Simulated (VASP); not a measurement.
**Nb: single point with r2SCAN**

The system is Nb.

```xyz
2
Lattice="0.0000 2.9653 2.9653 2.9653 0.0000 2.9653 2.9653 2.9653 0.0000" Properties=species:S:1:pos:R:3 pbc="T T T"
Nb    0.7413    0.7413    0.7413
Nb    5.1893    5.1893    5.1893
```

This isn't the form of Nb at room conditions, which is bcc.

```json
{
 "Program": "VASP 6.6.1",
 "Task": "single point",
 "Functional": "r2SCAN",
 "Potentials or basis": "VASP PAW PBE potentials, release 64 (Nb_sv)",
 "Cutoff": "520 eV",
 "k mesh": "15 × 15 × 15",
 "Occupations": "fermi-dirac, width 0.05 eV",
 "Spin": "collinear spin",
 "Starting moments": "[1.0, 1.0] μB"
}
```

The pressure is -2.5 GPa. The band gap on the k mesh is zero (filled and empty bands overlap) and the net moment is 0.00 μB per cell. The valence electrons inside the program's atomic spheres are Nb 10.96.

Levels at points of the mesh, in eV from the Fermi level:
Spin up:
| k point | band 9 | band 10 | band 11 | band 12 | band 13 | band 14 | band 15 | band 16 | band 17 | band 18 |
| --- | --- | --- | --- | --- | --- | --- | --- | --- | --- | --- |
| (0.00, 0.00, 0.00) | -4.57 | -1.42 | -1.42 | -0.61 | -0.61 | -0.61 | 1.99 | 1.99 | 1.99 | 5.48 |
Spin down:
```
           k point  band 11  band 12  band 13  band 14  band 15  band 16
(0.00, 0.00, 0.00)    -1.42    -0.60    -0.60    -0.60     1.99     1.99
```

Run time: 5.4 min on 1 thread of Intel(R) Xeon(R) 6975P-C (Granite Rapids), with other jobs on the host, peak memory 0.35 GiB.

Caveat: the PAW data sets were made with another functional, which shifts forces and pressure a little.
